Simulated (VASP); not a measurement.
# AlIn15P15 (a cell with a defect) in VASP: single point with PBE

Aim: the single point of AlIn15P15 (a cell with a defect) with PBE.

All numbers are computed with VASP 6.6.1; they aren't measurements. Logs are shortened: lines on timing, memory, paths and dates and some standing lists are left out, and cuts for length are marked.

## 1. The cell of the first run

The cell holds a defect, 31 atoms: a = 10.233 Å, b = 10.233 Å, c = 10.233 Å, α = 109.47°, β = 109.47°, γ = 109.47°.

## 2. Single point, PBE

File INCAR:

```
SYSTEM = AlIn15P15
PREC     = Accurate       ! precision mode
ENCUT    = 400            ! plane-wave cutoff, eV
EDIFF    = 1E-6           ! SCF threshold, eV
ISMEAR   = -1             ! smearing method
SIGMA    = 0.01           ! smearing width, eV
LREAL    = Auto         
LASPH    = .TRUE.         ! aspherical terms in the spheres
NELM     = 120            ! most SCF steps
ALGO     = Normal         ! electronic algorithm
ISIF     = 2              ! what is computed and relaxed
LWAVE    = .FALSE.        ! write WAVECAR
LCHARG   = .TRUE.         ! write CHGCAR
GGA      = PE             ! functional
LELF     = .TRUE.         ! ELF
LVHAR    = .TRUE.       
NBANDS   = 158            ! bands
NELECT   = 270.0        
GGA_COMPAT= .FALSE.
```

File KPOINTS:

```
Automatic mesh
0
G
  1 1 1
  0 0 0
```

File POSCAR:

```
AlIn15P15
1.0
   -5.9082634700      5.9082634700     -5.9082634700
    5.9082634700      5.9082634700      5.9082634700
    5.9082634700     -5.9082634700     -5.9082634700
In Al P
15 1 15
Direct
    0.0046188698      0.0038067869      0.0173037307
   -0.0232094423      0.2228554984      0.7087037539
    0.0100718257      0.4820355447      0.4996097440
   -0.0078149866      0.7569773289      0.2578800874
    0.2346581203     -0.0014681133      0.7430189974
    0.2489007993      0.5048090721      0.2327459679
    0.2572442830      0.7508010641     -0.0007028292
    0.4573141522      0.0123726710      0.4999530767
    0.5064978086      0.2454265974      0.2409346684
    0.4872581452      0.4862251006     -0.0176956394
    0.5170280600      0.7724974560      0.7677777951
    0.7702871619      0.0162123779      0.2932447933
    0.7574633431      0.2520952235      0.0010652876
    0.7667714080      0.5055242569      0.7598181806
    0.7370678410      0.7331578935      0.4992583718
    0.2989787962      0.2846402346      0.5003060569
   -0.0174084146     -0.0126399238      0.7514169811
    0.0059284763      0.5067764861      0.2544625858
    0.0123447440      0.7549299422      0.0137500639
    0.1847480238      0.0458414729      0.5007255541
    0.2655601782      0.2660151342      0.2573104615
    0.2307631518      0.4813711363     -0.0343249757
    0.2514962319      0.7513130588      0.7452759211
    0.5003449008     -0.0011857968      0.2603654200
    0.4981962153      0.2411354042     -0.0130325942
    0.5089818718      0.5090755541      0.7429085589
    0.4875559485      0.7621358666      0.5001626138
    0.7653880913      0.0164517037      0.0348731063
    0.7394742164      0.2387054178      0.7397689731
    0.7581093874      0.4874620123      0.5000037685
    0.7309941444      0.7362948559      0.2477816041
```

Potentials or basis: VASP PAW PBE potentials, release 64 (In_d, Al, P).

Started as:

```console
cat potpaw_PBE.64/In_d/POTCAR potpaw_PBE.64/Al/POTCAR potpaw_PBE.64/P/POTCAR > POTCAR
mpirun -np 1 vasp_gam > vasp.out
```

OUTCAR:

```text
SYSTEM = AlIn15P15
   PREC = Accurate
   ENCUT = 400
   EDIFF = 1E-6
   ISMEAR = -1
   LREAL = Auto
   LASPH = .TRUE.
   NELM = 120
   ISIF = 2
   GGA = PE
   NELECT = 270.0

 ion  position               nearest neighbor table
   1  0.005  0.004  0.017-  28 2.56  19 2.56  17 2.60  21 2.61
   2  0.977  0.223  0.709-  29 2.60  17 2.60  22 2.63  12 3.47   3 3.92
   3  0.010  0.482  0.500-  18 2.59  23 2.59  30 2.60  12 3.90   2 3.92
   4  0.992  0.757  0.258-  19 2.57  31 2.57  20 2.60  18 2.60   8 3.89
   5  0.235  0.999  0.743-  25 2.57  17 2.58  23 2.60  20 2.60   8 3.90
   6  0.249  0.505  0.233-  18 2.58  21 2.59  22 2.60  27 2.62   7 4.01
   7  0.257  0.751  0.999-  22 2.57  24 2.57  19 2.57  23 2.58   6 4.01
   8  0.457  0.012  0.500-  29 2.60  24 2.60  27 2.68  20 2.92  16 3.66   4 3.89   5 3.90
   9  0.506  0.245  0.241-  25 2.56  30 2.57  24 2.58  21 2.60
  10  0.487  0.486  0.982-  22 2.56  25 2.56  31 2.60  26 2.61
  11  0.517  0.772  0.768-  23 2.58  26 2.59  28 2.60  27 2.61  13 4.01
  12  0.770  0.016  0.293-  24 2.61  31 2.61  28 2.63   2 3.47   3 3.90
  13  0.757  0.252  0.001-  25 2.57  28 2.57  29 2.57  18 2.58  11 4.01
  14  0.767  0.506  0.760-  19 2.56  30 2.57  29 2.58  26 2.60
  15  0.737  0.733  0.499-  31 2.56  17 2.57  30 2.60  27 2.67
  16  0.299  0.285  0.500-  26 2.33  21 2.33  20 2.33   8 3.66
  17  0.983  0.987  0.751-  15 2.57   5 2.58   1 2.60   2 2.60
  18  0.006  0.507  0.254-   6 2.58  13 2.58   3 2.59   4 2.60
  19  0.012  0.755  0.014-  14 2.56   1 2.56   4 2.57   7 2.57
[... 10 lines left out ...]
  30  0.758  0.487  0.500-   9 2.57  14 2.57  15 2.60   3 2.60
  31  0.731  0.736  0.248-  15 2.56   4 2.57  10 2.60  12 2.61

  LATTYP: Found a body centered cubic cell.
 ALAT       =    11.8165269400

  Lattice vectors:

 A1 = (  -5.9082634700,   5.9082634700,  -5.9082634700)
 A2 = (   5.9082634700,   5.9082634700,   5.9082634700)
 A3 = (   5.9082634700,  -5.9082634700,  -5.9082634700)

Analysis of symmetry for initial positions (statically):
=====================================================================
 Subroutine PRICEL returns:
 Original cell was already a primitive cell.

 Routine SETGRP: Setting up the symmetry group for a
 body centered cubic supercell.

 Subroutine GETGRP returns: Found  1 space group operations
 (whereof  1 operations were pure point group operations)
 out of a pool of 48 trial point group operations.

The static configuration has the point symmetry C_1 .

Analysis of symmetry for dynamics (positions and initial velocities):
=====================================================================
 Subroutine PRICEL returns:
 Original cell was already a primitive cell.

 Routine SETGRP: Setting up the symmetry group for a
 body centered cubic supercell.

 Subroutine GETGRP returns: Found  1 space group operations
 (whereof  1 operations were pure point group operations)
 out of a pool of 48 trial point group operations.

The dynamic configuration has the point symmetry C_1 .

 Subroutine INISYM returns: Found  1 space group operations
 (whereof  1 operations are pure point group operations),
 and found     1 'primitive' translations

----------------------------------------------------------------------------------------

                                     Primitive cell

  volume of cell :     824.9727

  direct lattice vectors                    reciprocal lattice vectors
    -5.908263470  5.908263470 -5.908263470     0.000000000  0.084627235 -0.084627235
     5.908263470  5.908263470  5.908263470     0.084627235  0.084627235  0.000000000
     5.908263470 -5.908263470 -5.908263470     0.084627235  0.000000000 -0.084627235

  length of vectors
    10.233412515 10.233412515 10.233412515     0.119680983  0.119680983  0.119680983

  position of ions in fractional coordinates (direct lattice)
     0.004618870  0.003806787  0.017303731
     0.976790558  0.222855498  0.708703754
     0.010071826  0.482035545  0.499609744
     0.992185013  0.756977329  0.257880087
     0.234658120  0.998531887  0.743018997
     0.248900799  0.504809072  0.232745968
[... 23 lines left out ...]
     0.758109387  0.487462012  0.500003769
     0.730994144  0.736294856  0.247781604

  ion indices of the primitive-cell ions
   primitive index   ion index
                 1           1
                 2           2
                 3           3
                 4           4
                 5           5
                 6           6
[... 23 lines left out ...]
                30          30
                31          31

----------------------------------------------------------------------------------------

 KPOINTS: Automatic mesh

Automatic generation of k-mesh.
 Grid dimensions read from file:
 generate k-points for:    1    1    1

 Generating k-lattice:

  Cartesian coordinates                     Fractional coordinates (reciprocal lattice)
     0.000000000  0.084627235 -0.084627235     1.000000000  0.000000000  0.000000000
     0.084627235  0.084627235  0.000000000     0.000000000  1.000000000  0.000000000
     0.084627235  0.000000000 -0.084627235     0.000000000  0.000000000  1.000000000

  Length of vectors
     0.119680983  0.119680983  0.119680983

  Shift w.r.t. Gamma in fractional coordinates (k-lattice)
     0.000000000  0.000000000  0.000000000

 Subroutine IBZKPT returns following result:
 ===========================================

 Found      1 irreducible k-points:

 Following reciprocal coordinates:
            Coordinates               Weight
  0.000000  0.000000  0.000000      1.000000
   k-points           NKPTS =      1   k-points in BZ     NKDIM =      1   number of bands    NBANDS=    158
   number of dos      NEDOS =    301   number of ions     NIONS =     31
   total plane-waves  NPLWV = 343000
   dimension x,y,z NGX =    70 NGY =   70 NGZ =   70
   dimension x,y,z NGXF=   140 NGYF=  140 NGZF=  140
   ions per type =              15   1  15
   NGX,Y,Z   is equivalent  to a cutoff of  11.37, 11.37, 11.37 a.u.
   NGXF,Y,Z  is equivalent  to a cutoff of  22.74, 22.74, 22.74 a.u.
 SYSTEM =  AlIn15P15
   PREC   = accura    normal or accurate (medium, high low for compatibility)
   ISTART =      0    job   : 0-new  1-cont  2-samecut
   ICHARG =      2    charge: 1-file 2-atom 10-const
   ISPIN  =      1    spin polarized calculation?
   LNONCOLLINEAR =      F non collinear calculations
   LSORBIT =      F    spin-orbit coupling
   LASPH  =      T    aspherical Exc in radial PAW
   ENCUT  =  400.0 eV  29.40 Ry    5.42 a.u.  16.69 16.69 16.69*2*pi/ulx,y,z
   NELM   =    120;   NELMIN=  2; NELMDL= -5     # of ELM steps
   EDIFF  = 0.1E-05   stopping-criterion for ELM
   LREAL  =      T    real-space projection
   EDIFFG = 0.1E-04   stopping-criterion for IOM
   NSW    =      0    number of steps for IOM
   IBRION =     -1    ionic relax: 0-MD 1-quasi-New 2-CG
   NFREE  =      0    steps in history (QN), initial steepest desc. (CG)
   ISIF   =      2    stress and relaxation
   ISYM   =      2    0-nonsym 1-usesym 2-fastsym
   POTIM  = 0.5000    time-step for ionic-motion
   TEBEG  =    0.0;   TEEND  =   0.0 temperature during run
   PSTRESS=    0.0 pullay stress
   NELECT =     270.0000    total number of electrons
   NUPDOWN=      -1.0000    fix difference up-down
   EMIN   =  10.00;   EMAX   =-10.00  energy-range for DOS
   EFERMI =   0.00;   METHOD = LEGACY
   ISMEAR =    -1;   SIGMA  =   0.01  broadening in eV -4-tet -1-fermi 0-gaus
   EFERMI_NEDOS =   21; number of points for ismear=-14 and -15
   IALGO  =     38    algorithm
   IMIX   =      4    mixing-type and parameters
     AMIX     =   0.40;   BMIX     =  1.00
     AMIX_MAG =   1.60;   BMIX_MAG =  1.00
  volume/ion in A,a.u.               =      26.61       179.59
  Fermi-wavevector in a.u.,A,eV,Ry     =   1.128192  2.131973 17.317720  1.272817
  Thomas-Fermi vector in A             =   2.264881
   LORBIT       =      0    0 simple, 1 ext, 2 COOP (PROOUT), +10 PAW based schemes
   GGA     = PE    functional components
   LHFCALC =     F    Hartree Fock is set to
   AEXX    =    0.0000 exact exchange contribution
   IVDW    =     0    specifies the selected vdW correction
   LEPSILON=     F    determine dielectric tensor
   LRPA    =     F    only Hartree local field effects (RPA)
 non-spin polarized calculation
  energy-cutoff  :      400.00
  volume of cell :      824.97
 maximum number of plane-waves:      7458
 NGX is ok and might be reduce to    70
   NGX = 33   NGY = 33   NGZ = 33

 number of electron     270.0000014 magnetization

 Free energy of the ion-electron system (eV)
  ---------------------------------------------------
  ext. energy  EPLUGINS =         0.00000000
  ---------------------------------------------------
  free energy    TOTEN  =      -140.90121802 eV

  energy without entropy =     -140.90114914  energy(sigma->0) =     -140.90118358

 E-fermi :   4.3757     XC(G=0):  -8.9499

 val. band max:        4.2883697367   @ k =   0.0000   0.0000   0.0000
 cond. band min:       4.4621435927   @ k =   0.0000   0.0000   0.0000
 fundamental gap:      0.1737738560
 Fermi energy:         4.3756897994

 k-point     1 :       0.0000    0.0000    0.0000
  band No.  band energies     occupation
      1      -9.7160      2.00000
      2      -9.7119      2.00000
      3      -9.6838      2.00000
      4      -9.6699      2.00000
      5      -9.6680      2.00000
      6      -9.6444      2.00000
[... 139 lines left out ...]
    146       7.0041      0.00000
    147       7.3193      0.00000
 [bands above 147 left out]

------------------------ aborting loop because EDIFF is reached ----------------------------------------

  FORCE on cell =-STRESS in cart. coord.  units (eV):
  Direction    XX          YY          ZZ          XY          YZ          ZX
  --------------------------------------------------------------------------------------
  -------------------------------------------------------------------------------------
  Total      -30.2296995    -32.5679599    -30.1422875     -1.2146575     -1.2579238      0.9411864
  in kB      -58.7090240    -63.2501535    -58.5392612     -2.3589833     -2.4430107      1.8278757
  external PRESSURE =     -60.1661462 kB  Pullay stress =       0.0000000 kB

 VOLUME and BASIS-vectors are now :
 -----------------------------------------------------------------------------
  energy-cutoff  :      400.00
  volume of cell :      824.97
      direct lattice vectors                 reciprocal lattice vectors
    -5.908263470  5.908263470 -5.908263470     0.000000000  0.084627235 -0.084627235
     5.908263470  5.908263470  5.908263470     0.084627235  0.084627235  0.000000000
     5.908263470 -5.908263470 -5.908263470     0.084627235  0.000000000 -0.084627235

 POSITION                                       TOTAL-FORCE (eV/Angst)
 -----------------------------------------------------------------------------------
      0.09744     -0.05245     -0.10703        -0.007319      0.014363      0.032362
     -0.26724      2.90062     -8.64166         0.028716     -0.017726      0.102607
      5.74031     -0.04433     -0.16334         0.028705      0.026072      0.028534
      0.13395      8.81089     -2.91329        -0.094349     -0.019143      0.088217
      8.90312      2.89606      0.12322         0.085055     -0.017588     -0.081248
      2.88710      3.07799      0.13685        -0.005646      0.007626      0.009831
[... 23 lines left out ...]
      1.35510      4.40501     -4.55321         0.013108     -0.004571      0.012432
      1.49528      7.20517     -1.43264         0.053875      0.044032      0.016170
 -----------------------------------------------------------------------------------
    total drift:                                0.001877      0.002279      0.000553

  FREE ENERGIE OF THE ION-ELECTRON SYSTEM (eV)
  ---------------------------------------------------
  free  energy   TOTEN  =      -140.9012180192 eV

  energy  without entropy=     -140.9011491449  energy(sigma->0) =     -140.90118358
```

Wall time 3.4 min (1 thread of Intel Xeon 8481C, shared host); peak memory 0.67 GiB.

What came out:

```yaml
Free_energy: -140.9012 eV
Largest_force: 0.685 eV/Å
```

Forces on the atoms (eV/Å):
```
In  -0.007  0.014  0.032
In   0.029 -0.018  0.103
In   0.029  0.026  0.029
In  -0.094 -0.019  0.088
In   0.085 -0.018 -0.081
In  -0.006  0.008  0.010
In  -0.003 -0.013  0.005
In   0.097 -0.048  0.097
In   0.027 -0.022 -0.016
In   0.034  0.013 -0.009
In   0.014  0.000 -0.002
In   0.096 -0.024  0.039
In  -0.007 -0.012 -0.009
In  -0.020 -0.032  0.032
In   0.005  0.014 -0.004
Al  -0.044 -0.011 -0.037
P    0.020  0.042  0.042
P   -0.017  0.010  0.008
P   -0.044  0.009  0.065
P   -0.477  0.150 -0.468
P    0.013 -0.017  0.026
P   -0.021 -0.005  0.013
P    0.014  0.016 -0.020
P    0.042 -0.056  0.021
P    0.070  0.008 -0.047
P    0.029 -0.014  0.009
P    0.028  0.016  0.033
P    0.016 -0.004 -0.022
P    0.028 -0.054  0.035
P    0.013 -0.005  0.012
P    0.054  0.044  0.016
```

Caveat: the k points lie up to 0.75 Å⁻¹ apart; the cell carries a net charge on a neutralising background, which shifts energy and pressure; the cell is charged against a uniform background, so pressure and absolute levels hang on convention; spin-orbit coupling is left out, which moves the levels of the heavy elements.
